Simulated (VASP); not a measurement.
# SiC in VASP: further runs

SiC is run at these levels: LDA; tasks: single point.

Everything below comes from runs of VASP 6.6.1. Logs are shortened: lines on timing, memory, paths and dates and some standing lists are left out, and cuts for length are marked.

### Step 1. The cell of the first run

The cell holds a slab with vacuum, 20 atoms: a = 3.057 Å, b = 5.013 Å, c = 25.474 Å, α = 90.00°, β = 90.00°, γ = 90.00°.

### Step 2. Single point, LDA

Contents of INCAR:

```
SYSTEM = SiC
PREC = Accurate ; ENCUT = 520
EDIFF = 1E-6 ; ISMEAR = 0
SIGMA = 0.03 ; LREAL = .False.
LASPH = .True. ; NELM = 120
ALGO = Normal ; ISIF = 2
LWAVE = .False. ; LCHARG = .False.
LDIPOL = .True. ; IDIPOL = 3
DIPOL = 0.5 0.5 0.500 ; NBANDS = 56
GGA_COMPAT = .False. ; NELMDL = -8
```

Contents of KPOINTS:

```
Automatic mesh
0
Gamma
  5 4 1
  0 0 0
```

Contents of POSCAR:

```
SiC
1.0
    3.0573722227      0.0000000000      0.0000000000
    0.0000000000      5.0128992612      0.0000000000
    0.0000000000      0.0000000000     25.4736826536
Si C
10 10
Direct
    0.5000000000     -0.0220382433      0.2845497217
    0.0000000000      0.5089817548      0.3070333130
    1.0000000000     -0.0052526431      0.3794716948
    0.5000000000      0.4996468590      0.4132644150
    0.5000000000     -0.0027077278      0.4827043750
    1.0000000000      0.4972923235      0.5172956742
    1.0000000000     -0.0003527465      0.5867356100
    0.5000000000      0.4947478359      0.6205283339
    0.5000000000      0.0089823768      0.6929666472
    1.0000000000      0.4779627489      0.7154502877
    0.5000000000      0.6358711521      0.2786363668
    0.0000000000      0.1348981673      0.3083324464
    1.0000000000      0.6211407106      0.3790756863
    0.5000000000      0.1227621195      0.4130720765
    0.5000000000      0.6216952386      0.4830373143
    1.0000000000      0.1216953739      0.5169627157
    1.0000000000      0.6227625004      0.5869279523
    0.5000000000      0.1211412603      0.6209242852
    0.5000000000      0.6348989161      0.6916675230
    1.0000000000      0.1358720230      0.7213635611
```

Potentials or basis: VASP PAW LDA potentials, release 64 (Si, C).

Command:

```bash
$ cat potpaw_LDA.64/Si/POTCAR potpaw_LDA.64/C/POTCAR > POTCAR
$ mpirun -np 1 vasp_std > vasp.out
```

OUTCAR:

```text
SYSTEM = SiC
   PREC = Accurate
   ENCUT = 520
   EDIFF = 1E-6
   ISMEAR = 0
   LREAL = .False.
   LASPH = .True.
   NELM = 120
   ISIF = 2
   NELMDL = -8

 ion  position               nearest neighbor table
   1  0.500  0.978  0.285-  11 1.72  12 1.82  12 1.82   3 2.86   3 2.86   2 2.86   2 2.86   2 3.12
                             2 3.12
   2  0.000  0.509  0.307-  11 1.81  11 1.81  12 1.88  13 1.92   1 2.86   1 2.86   3 3.06   4 3.11
                             4 3.11   1 3.12   1 3.12
   3  0.000  0.995  0.379-  14 1.87  14 1.87  13 1.87  12 1.94   1 2.86   1 2.86   4 3.04   4 3.04
                             5 3.04   5 3.04   2 3.06   4 3.08   4 3.08
   4  0.500  0.500  0.413-  13 1.86  13 1.86  15 1.88  14 1.89   3 3.04   3 3.04   5 3.06   6 3.06
                             6 3.06   5 3.08   3 3.08   3 3.08   2 3.11   2 3.11
   5  0.500  0.997  0.483-  16 1.87  16 1.87  14 1.88  15 1.88   3 3.04   3 3.04   4 3.06   7 3.06
                             7 3.06   6 3.07   6 3.07   6 3.07   6 3.07   4 3.08
   6  0.000  0.497  0.517-  15 1.87  15 1.87  17 1.88  16 1.88   8 3.04   8 3.04   7 3.06   4 3.06
                             4 3.06   5 3.07   5 3.07   5 3.07   5 3.07   7 3.08
   7  0.000  1.000  0.587-  18 1.86  18 1.86  16 1.88  17 1.89   8 3.04   8 3.04   6 3.06   5 3.06
                             5 3.06   6 3.08   8 3.08   8 3.08   9 3.11   9 3.11
   8  0.500  0.495  0.621-  17 1.87  17 1.87  18 1.87  19 1.94  10 2.86  10 2.86   7 3.04   7 3.04
                             6 3.04   6 3.04   9 3.06   7 3.08   7 3.08
   9  0.500  0.009  0.693-  20 1.81  20 1.81  19 1.88  18 1.92  10 2.86  10 2.86   8 3.06   7 3.11
                             7 3.11  10 3.12  10 3.12
  10  0.000  0.478  0.715-  20 1.72  19 1.82  19 1.82   8 2.86   8 2.86   9 2.86   9 2.86   9 3.12
                             9 3.12
  11  0.500  0.636  0.279-   1 1.72   2 1.81   2 1.81
  12  0.000  0.135  0.308-   1 1.82   1 1.82   2 1.88   3 1.94
  13  0.000  0.621  0.379-   4 1.86   4 1.86   3 1.87   2 1.92
  14  0.500  0.123  0.413-   3 1.87   3 1.87   5 1.88   4 1.89
  15  0.500  0.622  0.483-   6 1.87   6 1.87   4 1.88   5 1.88
  16  0.000  0.122  0.517-   5 1.87   5 1.87   7 1.88   6 1.88
  17  0.000  0.623  0.587-   8 1.87   8 1.87   6 1.88   7 1.89
  18  0.500  0.121  0.621-   7 1.86   7 1.86   8 1.87   9 1.92
  19  0.500  0.635  0.692-  10 1.82  10 1.82   9 1.88   8 1.94
  20  0.000  0.136  0.721-  10 1.72   9 1.81   9 1.81

  LATTYP: Found a simple orthorhombic cell.
 ALAT       =     3.0573722227
 B/A-ratio  =     1.6396103896
 C/A-ratio  =     8.3318879083

  Lattice vectors:

 A1 = (   3.0573722227,   0.0000000000,   0.0000000000)
 A2 = (   0.0000000000,   5.0128992612,   0.0000000000)
 A3 = (   0.0000000000,   0.0000000000,  25.4736826536)

Analysis of symmetry for initial positions (statically):
=====================================================================
 Subroutine PRICEL returns:
 Original cell was already a primitive cell.

[... 164 lines left out ...]
  volume/ion in A,a.u.               =      19.52       131.73
  Fermi-wavevector in a.u.,A,eV,Ry     =   0.965151  1.823870 12.674044  0.931516
  Thomas-Fermi vector in A             =   2.094843
   LORBIT       =      0    0 simple, 1 ext, 2 COOP (PROOUT), +10 PAW based schemes
   GGA     = CA    functional components
   LHFCALC =     F    Hartree Fock is set to
   AEXX    =    0.0000 exact exchange contribution
   IVDW    =     0    specifies the selected vdW correction
   LEPSILON=     F    determine dielectric tensor
   LRPA    =     F    only Hartree local field effects (RPA)
 non-spin polarized calculation
 Gauss-broadening in eV      SIGMA  =   0.03
  energy-cutoff  :      520.00
  volume of cell :      390.42
 maximum number of plane-waves:     10563
 NGX is ok and might be reduce to    24
   NGX = 11   NGY = 19   NGZ = 95

 dipolmoment           0.000000      0.000000     -0.000000 electrons x Angstroem

 number of electron      79.9999999 magnetization

 dipolmoment           0.000000      0.000000      0.000029 electrons x Angstroem

 Free energy of the ion-electron system (eV)
  ---------------------------------------------------
  ext. energy  EPLUGINS =         0.00000000
  ---------------------------------------------------
  free energy    TOTEN  =      -161.12451993 eV

  energy without entropy =     -161.12451993  energy(sigma->0) =     -161.12451993

 E-fermi :   1.7411     XC(G=0):  -6.6834

 val. band max:        1.5818813976   @ k =   0.0000   0.0000   0.0000
 cond. band min:       3.1976964571   @ k =   0.4000   0.5000   0.0000
 fundamental gap:      1.6158150596
 Fermi energy:         1.7411006797

 k-point     1 :       0.0000    0.0000    0.0000
  band No.  band energies     occupation
      1     -13.9825      2.00000
      2     -13.6177      2.00000
      3     -12.9305      2.00000
      4     -11.9587      2.00000
      5     -10.9759      2.00000
      6     -10.2754      2.00000
[... 484 lines left out ...]
     51       6.7221      0.00000
     52       6.7222      0.00000
 [bands above 52 left out]

------------------------ aborting loop because EDIFF is reached ----------------------------------------

 vacuum level on the upper side and lower side of the slab       (xc-potential included)        -0.089        -0.089

  FORCE on cell =-STRESS in cart. coord.  units (eV):
  Direction    XX          YY          ZZ          XY          YZ          ZX
  --------------------------------------------------------------------------------------
  -------------------------------------------------------------------------------------
  Total        5.8895007      4.2248646      0.3263447      0.0000000      0.0000000      0.0000000
  in kB       24.1690751     17.3378144      1.3392392      0.0000000      0.0000000      0.0000000
  external PRESSURE =      14.2820429 kB  Pullay stress =       0.0000000 kB

 VOLUME and BASIS-vectors are now :
 -----------------------------------------------------------------------------
  energy-cutoff  :      520.00
  volume of cell :      390.42
      direct lattice vectors                 reciprocal lattice vectors
     3.057372223  0.000000000  0.000000000     0.327078264  0.000000000  0.000000000
     0.000000000  5.012899261  0.000000000     0.000000000  0.199485357  0.000000000
     0.000000000  0.000000000 25.473682654     0.000000000  0.000000000  0.039256201

 POSITION                                       TOTAL-FORCE (eV/Angst)
 -----------------------------------------------------------------------------------
      1.52869      4.90242      7.24853         0.000000      0.028814      0.000467
      0.00000      2.55147      7.82127         0.000000     -0.014995     -0.008996
      0.00000      4.98657      9.66654         0.000000      0.000865     -0.002153
      1.52869      2.50468     10.52737         0.000000     -0.006671     -0.000505
      1.52869      4.99933     12.29626         0.000000     -0.000274     -0.006432
      0.00000      2.49288     13.17743         0.000000     -0.000274      0.006432
[... 12 lines left out ...]
      1.52869      3.18268     17.61932         0.000000      0.016822      0.007668
      0.00000      0.68111     18.37579         0.000000     -0.031335      0.022350
 -----------------------------------------------------------------------------------
    total drift:                                0.000000      0.002181      0.003831

  FREE ENERGIE OF THE ION-ELECTRON SYSTEM (eV)
  ---------------------------------------------------
  free  energy   TOTEN  =      -161.1245199320 eV

  energy  without entropy=     -161.1245199320  energy(sigma->0) =     -161.12451993

 vacuum level on the upper side and lower side of the slab         7.326         7.326
```

OSZICAR:

```text
N       E                     dE             d eps       ncg     rms          rms(c)
DAV:   1     0.424175201668E+03    0.42418E+03   -0.33700E+04  1008   0.120E+03
DAV:   2    -0.126481467909E+03   -0.55066E+03   -0.52352E+03  1384   0.251E+02
DAV:   3    -0.182269659368E+03   -0.55788E+02   -0.55067E+02  1304   0.776E+01
DAV:   4    -0.184786833583E+03   -0.25172E+01   -0.25099E+01  1408   0.185E+01
[... 18 lines left out ...]
DAV:  23    -0.161124477027E+03   -0.40000E-04   -0.15028E-06  1000   0.302E-03    0.128E-03
DAV:  24    -0.161124508134E+03   -0.31107E-04   -0.21414E-06   920   0.223E-03    0.594E-04
DAV:  25    -0.161124517620E+03   -0.94856E-05   -0.69127E-07   920   0.138E-03    0.231E-04
DAV:  26    -0.161124519729E+03   -0.21098E-05   -0.10218E-07   800   0.701E-04    0.132E-04
DAV:  27    -0.161124519932E+03   -0.20262E-06   -0.26944E-08   752   0.381E-04
   1 F= -.16112452E+03 E0= -.16112452E+03  d E =-.494894E-15
```

Run time: 11 min. Hardware: 1 thread of Oxide Virtual Turin-like, shared host; peak memory 0.36 GiB.

Results:

| Quantity | Value |
| --- | --- |
| Free energy | -161.1245 eV |
| Largest force | 0.038 eV/Å |
| Band gap on the k mesh | 1.62 eV (least direct gap 1.91 eV) |

Forces in eV/Å, atoms in the order of the input:
```
Si   0.000  0.029  0.000
Si   0.000 -0.015 -0.009
Si   0.000  0.001 -0.002
Si   0.000 -0.007 -0.001
Si   0.000  0.000 -0.006
Si   0.000  0.000  0.006
Si   0.000 -0.007  0.001
Si   0.000  0.001  0.002
Si   0.000 -0.015  0.009
Si   0.000  0.029  0.000
C    0.000 -0.031 -0.022
C    0.000  0.017 -0.008
C    0.000  0.012  0.000
C    0.000 -0.006  0.005
C    0.000  0.001 -0.005
C    0.000  0.001  0.005
C    0.000 -0.006 -0.005
C    0.000  0.012  0.000
C    0.000  0.017  0.008
C    0.000 -0.031  0.022
```

Levels at points of the mesh, in eV from the valence-band top:
```
           k point  band 37  band 38  band 39  band 40  band 41  band 42  band 43  band 44
(0.00, 0.00, 0.00)    -0.35    -0.20    -0.07     0.00     2.65     2.69     2.91     3.31
(0.00, 0.50, 0.00)    -0.84    -0.84    -0.24    -0.24     2.30     2.30     3.41     3.41
```

### Step 3. Single point, LDA

Contents of INCAR:

```
PREC = Accurate ; ENCUT = 520
EDIFF = 1E-6 ; ISMEAR = 0
SIGMA = 0.03 ; LREAL = False
LASPH = True ; NELM = 120
ALGO = Normal ; ISIF = 2
LWAVE = False ; LCHARG = False
LDIPOL = True ; IDIPOL = 3
DIPOL = 0.5 0.5 0.500 ; NBANDS = 56
GGA_COMPAT = False ; NELMDL = -8
```

Contents of KPOINTS:

```
regular mesh
0
Gamma
  8 6 1
```

Contents of POSCAR:

```
SiC
1.0
    3.0573722227      0.0000000000      0.0000000000
    0.0000000000      5.0128992612      0.0000000000
    0.0000000000      0.0000000000     25.4736826536
Si C
10 10
Direct
    0.5000000000     -0.0220107143      0.2844949068
    0.0000000000      0.5089413985      0.3069718870
    1.0000000000     -0.0052409690      0.3794543181
    0.5000000000      0.4995978376      0.4132360022
    0.5000000000     -0.0027685530      0.4827055946
    1.0000000000      0.4972314251      0.5172943772
    1.0000000000     -0.0004022493      0.5867639798
    0.5000000000      0.4947588486      0.6205456674
    0.5000000000      0.0089411187      0.6930281014
    1.0000000000      0.4779889976      0.7155051215
    0.5000000000      0.6358416081      0.2785288341
    0.0000000000      0.1349426025      0.3083105647
    1.0000000000      0.6212860212      0.3790300763
    0.5000000000      0.1227241812      0.4130862516
    0.5000000000      0.6216874604      0.4830039130
    1.0000000000      0.1216874298      0.5169960888
    1.0000000000      0.6227240774      0.5869137579
    0.5000000000      0.1212858533      0.6209699443
    0.5000000000      0.6349422742      0.6916894564
    1.0000000000      0.1358413512      0.7214711570
```

Potentials or basis: VASP PAW LDA potentials, release 64 (Si, C).

Command:

```bash
$ cat potpaw_LDA.64/Si/POTCAR potpaw_LDA.64/C/POTCAR > POTCAR
$ mpirun -np 1 vasp_std > vasp.out
```

Wall time 26 min (1 thread of Oxide Virtual Turin-like, shared host); peak memory 0.48 GiB.

It converged, with:

```
Free energy            : -161.1759 eV
Largest force          : 0.033 eV/Å
Band gap on the k mesh : 1.51 eV (least direct gap 1.77 eV)
```

Forces in eV/Å, atoms in the order of the input:
```
Si   0.000  0.019 -0.003
Si   0.000 -0.007 -0.006
Si   0.000  0.000 -0.005
Si   0.000 -0.004  0.002
Si   0.000 -0.001 -0.002
Si   0.000 -0.001  0.002
Si   0.000 -0.004 -0.002
Si   0.000  0.000  0.005
Si   0.000 -0.007  0.006
Si   0.000  0.019  0.003
C    0.000 -0.026 -0.021
C    0.000  0.016 -0.005
C    0.000 -0.004 -0.005
C    0.000  0.006  0.001
C    0.000  0.001 -0.002
C    0.000  0.001  0.002
C    0.000  0.006 -0.001
C    0.000 -0.004  0.005
C    0.000  0.016  0.005
C    0.000 -0.026  0.021
```

Levels at points of the mesh, in eV from the valence-band top:
| k point | band 37 | band 38 | band 39 | band 40 | band 41 | band 42 | band 43 | band 44 |
| --- | --- | --- | --- | --- | --- | --- | --- | --- |
| (0.00, 0.00, 0.00) | -0.35 | -0.20 | -0.07 | 0.00 | 2.65 | 2.69 | 2.90 | 3.31 |
| (0.50, 0.00, 0.00) | -1.46 | -1.46 | -0.97 | -0.97 | 2.40 | 2.40 | 3.38 | 3.38 |
| (0.00, 0.50, 0.00) | -0.84 | -0.84 | -0.24 | -0.24 | 2.30 | 2.30 | 3.41 | 3.41 |
| (0.50, 0.50, 0.00) | -2.04 | -2.04 | -0.26 | -0.26 | 1.51 | 1.51 | 3.59 | 3.59 |
